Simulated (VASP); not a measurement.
Write the native input for VASP 6.6.1 that does the following.

```
Task                   : single point
Functional             : PBEsol
Dispersion             : D3(BJ)
Potentials or basis    : VASP PAW PBE potentials, release 64 (Te, Mo_sv)
Cutoff                 : 400 eV
k mesh                 : 12 × 12 × 1
Occupations            : gaussian, width 0.04 eV
Spin                   : no spin polarisation
Dipole correction      : yes
Further INCAR settings : ALGO = Normal; EDIFF = 1e-06; NBANDS = 20; NELMDL = -8
```

The structure of Te2Mo lies in POSCAR:

```
Te2Mo
1.0
    3.5068484569      0.0000000000      0.0000000000
   -1.7534242285      3.0370198509      0.0000000000
    0.0000000000      0.0000000000     24.7000000000
Te Mo
2 1
Direct
    0.6666666667      0.3333333333      0.2992597668
    0.6666666667      0.3333333333      0.4441715081
    0.3333333333      0.6666666667      0.3717652724
```

The input as run:

INCAR

```
ALGO = Normal
DIPOL = 0.5 0.5 0.372
EDIFF = 1E-6
ENCUT = 400
GGA = PS
GGA_COMPAT = F
IDIPOL = 3
ISIF = 2
ISMEAR = 0
IVDW = 12
LASPH = T
LCHARG = T
LDIPOL = T
LELF = T
LREAL = F
LVACPOTAV = T
LVHAR = T
LWAVE = F
NBANDS = 20
NELM = 120
NELMDL = -8
PREC = Accurate
SIGMA = 0.04
```

KPOINTS

```
k-points
0
Gamma
  12 12 1
```

Potentials or basis: VASP PAW PBE potentials, release 64 (Te, Mo_sv).

Run with:

```sh
$ cat potpaw_PBE.64/Te/POTCAR potpaw_PBE.64/Mo_sv/POTCAR > POTCAR
$ mpirun -np 1 vasp_std > vasp.out
```

It gave:

```json
{
 "Largest force": "0.072 eV/Å",
 "Band gap on the k mesh": "1.15 eV",
 "Dispersion energy per atom": "-0.348 eV"
}
```

Caveat: the PAW data sets were made with another functional, which shifts forces and pressure a little; spin-orbit coupling is left out, which moves the levels of the heavy elements.

It took 2.1 min on 1 thread of Intel Xeon 8481C, on a shared host, peak memory 0.31 GiB.
